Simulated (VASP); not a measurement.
A run of VASP 6.6.1 is set up as follows.

File INCAR:

```
ALGO = Normal ; EDIFF = 1E-7
ENCUT = 520 ; GGA = CA
ISIF = 2 ; ISMEAR = 0
LASPH = T ; LCHARG = T
LELF = T ; LREAL = F
LVHAR = T ; LWAVE = F
NBANDS = 45 ; NELM = 100
PREC = Accurate ; SIGMA = 0.02
```

KPOINTS

```
k-points
0
Gamma
  6 6 6
```

File POSCAR:

```
LiNbO3
1.0
    2.6060000000      1.5045748015      4.7853333333
   -2.6060000000      1.5045748015      4.7853333333
    0.0000000000     -3.0091496030      4.7853333333
Li Nb O
2 2 6
Direct
    0.3554954940      0.3554954940      0.3554954940
    0.6445045060      0.6445045060      0.6445045060
    0.1454362068      0.1454362068      0.1454362068
    0.8545637932      0.8545637932      0.8545637932
    0.5605952283      0.9592837757      0.2105850445
    0.2105850445      0.5605952283      0.9592837757
    0.9592837757      0.2105850445      0.5605952283
    0.4394047717      0.0407162243      0.7894149555
    0.7894149555      0.4394047717      0.0407162243
    0.0407162243      0.7894149555      0.4394047717
```

Potentials or basis: VASP PAW LDA potentials, release 64 (Li_sv, Nb_sv, O).

Command:

```console
$ cat potpaw_LDA.64/Li_sv/POTCAR potpaw_LDA.64/Nb_sv/POTCAR potpaw_LDA.64/O/POTCAR > POTCAR
$ mpirun -np 1 vasp_std > vasp.out
```

Question: What does it give for the largest force?

Answer: 0.053 eV/Å.

Question: Estimate the band gap on the k mesh.

Answer: 3.97 eV (least direct gap 3.98 eV).

Forces in eV/Å, atoms in the order of the input:
```
Li   0.000  0.000  0.001
Li   0.000  0.000 -0.001
Nb   0.000  0.000  0.031
Nb   0.000  0.000 -0.031
O   -0.018 -0.038  0.033
O    0.042  0.004  0.033
O   -0.024  0.034  0.033
O    0.018  0.038 -0.033
O   -0.042 -0.004 -0.033
O    0.024 -0.034 -0.033
```

 A k mesh can miss the band edges.

Time and hardware: the LDA single point behind this (10 atoms in its input) took 3.5 min of wall time on one MPI rank of Intel Xeon Platinum 8559C (Emerald Rapids). The host was shared with other jobs.
